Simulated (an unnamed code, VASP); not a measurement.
# One calculation of C, two programs

File INCAR:

```
SYSTEM = C
ALGO     = Normal         ! electronic algorithm
EDIFF    = 1E-6           ! SCF threshold, eV
ENCUT    = 600            ! plane-wave cutoff, eV
GGA      = PE             ! functional
GGA_COMPAT= .False.      
ISIF     = 2              ! what is computed and relaxed
ISMEAR   = 0              ! smearing method
IVDW     = 12             ! dispersion correction
LASPH    = .True.         ! aspherical terms in the spheres
LCHARG   = .False.        ! write CHGCAR
LREAL    = .False.        ! projectors in reciprocal space
LWAVE    = .False.        ! write WAVECAR
NBANDS   = 16             ! bands
NELM     = 120            ! most SCF steps
PREC     = Accurate       ! precision mode
SIGMA    = 0.15           ! smearing width, eV
```

Contents of KPOINTS:

```
k-points
0
Gamma
  24 24 4
  0 0 0
```

The input POSCAR:

```
C
1.0
    2.3199058734      0.0000000000      0.0000000000
   -1.1599529367      2.0090974208      0.0000000000
    0.0000000000      0.0000000000     27.0140885598
C
4
Direct
    0.0000000000      0.0000000000      0.5711557753
    0.0000000000      0.0000000000      0.4288442247
    0.3333333333      0.6666666667      0.4288237756
    0.6666666667      0.3333333333      0.5711762244
```

Input for the unnamed code:

```yaml
crystal:
  lattice:
    - [2.3199058734, 0.0, 0.0]
    - [-1.1599529367, 2.0090974208, 0.0]
    - [0.0, 0.0, 27.0140885598]
  atoms:
    - { symbol: C, position: [0.0, 0.0, 0.5711557753] }
    - { symbol: C, position: [0.0, 0.0, 0.4288442247] }
    - { symbol: C, position: [0.3333333333, 0.6666666667, 0.4288237756] }
    - { symbol: C, position: [0.6666666667, 0.3333333333, 0.5711762244] }
basis:
  ecutwfc: 420
kpoints:
  mp_grid: { grid: [24, 24, 4] }
hamiltonian:
  xc: pbe
  dispersion: d3bj
scf:
  occupations: { method: gaussian, width: 0.15 }
output:
  forces: true
  stress: true
  eigenvalues: true
```

Alike in both runs: task single point; functional PBE; dispersion D3(BJ); k mesh 24 × 24 × 4; occupations gaussian, width 0.15 eV; no spin polarisation.

|  | VASP | unnamed code |
| --- | --- | --- |
| version | VASP 6.6.1 | unnamed code |
| potentials or method | VASP PAW PBE potentials, release 64 (C) | scalar-relativistic, plane waves, PAW |
| plane-wave cutoff (eV) | 600 | 420 |
| valence electrons in the cell | 16 | 16 |

|  | VASP | unnamed code | unnamed code less VASP |
| --- | --- | --- | --- |
| gap on the k mesh at the Fermi level (eV) | none | none | - |
| rms of the force components (eV/Å) | 0.015 | 0.015 | 0.0000 |

Atom by atom the forces differ by 0.000 eV/Å (rms over components). A gap of «none» marks a metal or a gap that the smearing closes.

Run times:

- unnamed code: 9 s of wall time on 1 thread of an Intel Xeon 6975P-C (Granite Rapids), started by `dft run input.yaml --threads 1 --pin off --max-ram 2560MiB --backend cpu --events-out ev --progress --plain --runs-dir out`.

Each run was timed once on a shared host, so it is rough. A time includes anything else that the run computed. The unnamed code was a development build. These times show the scale of the cost.
